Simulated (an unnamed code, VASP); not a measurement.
## One calculation of B6Pd, two programs

```
B Pd
1.0
     3.89997    0.00000    0.00000
     0.00000    3.89997    0.00000
     0.00000    0.00000    3.89997
B Pd
6 1
Direct
  0.21145 0.00000 0.50000
  0.78855 0.00000 0.50000
  0.50000 0.21145 0.00000
  0.50000 0.78855 0.00000
  0.00000 0.50000 0.21145
  0.00000 0.50000 0.78855
  0.50000 0.50000 0.50000
```

Alike in both runs: task single point; functional PBE; k mesh 4 × 4 × 4; occupations gaussian, width 0.1 eV; collinear spin.

|  | VASP | unnamed code |
| --- | --- | --- |
| version | VASP 6.6.1 | unnamed code |
| potentials or method | VASP PAW PBE potentials, release 64 (B, Pd) | scalar-relativistic, plane waves, PAW |
| plane-wave cutoff (eV) | 520 | 420 |
| valence electrons in the cell | 28 | 36 |

VASP gave:

- gap on the k mesh at the Fermi level (eV): none
- pressure (GPa): 0.0
- rms of the force components (eV/Å): 0.009
- net moment per atom (μB): 0.00

Q: What did the unnamed code give for the same quantities?

A: gap on the k mesh at the Fermi level (eV): none; pressure (GPa): 0.0; rms of the force components (eV/Å): 0.003; net moment per atom (μB): 0.00.

Atom by atom the forces differ by 0.006 eV/Å (rms over components). A gap of «none» marks a metal or a gap that the smearing closes. With one functional, cell and mesh, what is left measures potentials, basis and numerics. VASP's potentials hold 28 valence electrons a cell and the unnamed code's 36, so a difference there can come from the potentials and not from the codes. The unnamed code's warnings: seeded moment not kept.

The k mesh is coarse, so the values compare programs but aren't converged.

Cost of the runs:

|  | VASP | unnamed code |
| --- | --- | --- |
| wall time | not given | 12 s |
| run on | 1 core | 1 thread |
| processor | Intel Xeon Platinum 8488C (Sapphire Rapids) | Intel Xeon at 2.5 GHz (Skylake/Cascade Lake) |
| launch command | `mpirun -np 1 vasp_std > vasp.out` | `dft run input.yaml --threads 1 --pin off --max-ram 2560MiB --backend cpu --events-out ev --progress --plain --runs-dir out` |

Each time is that of a single run on a host shared with other jobs, which can slow it. A time includes anything else that the run computed. The unnamed code was a development build.
